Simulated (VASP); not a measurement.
Pb, 2 atoms in the cell. It takes space group R-3m (No. 166, trigonal). Conventional cell: a = 4.815 Å, b = 4.815 Å, c = 12.151 Å, α = 90.00°, β = 90.00°, γ = 120.00°. Within 3.9 Å of Pb (site symmetry 3m) lie 4 Pb at 2.96 to 3.04 Å.  This cell differs from its parent crystal: equal xy, yz and zx shear strains of +2 %.

```yaml
Program: VASP 6.6.1
Task: single point
Functional: LDA
Potentials_or_basis: VASP PAW LDA potentials, release 64 (Pb_d)
Cutoff: 520 eV
k_mesh: 8 × 8 × 8
Occupations: fermi-dirac, width 0.05 eV
Spin: no spin polarisation
Dipole_correction: no
Further_INCAR_settings: ALGO = Normal; EDIFF = 1e-06; NBANDS = 21
```

Potentials or basis: VASP PAW LDA potentials, release 64 (Pb_d).

Run with:

```bash
$ cat potpaw_LDA.64/Pb_d/POTCAR > POTCAR
$ mpirun -np 1 vasp_std > vasp.out
```

Hardware: 1 thread of Intel Xeon 8259CL, with other jobs on the host.

Estimate the wall time of this run.

Run time: 3.4 min on 1 thread of Intel Xeon 8259CL (shared host), peak memory 0.21 GiB. Counts: scf iterations 11, k points 65.
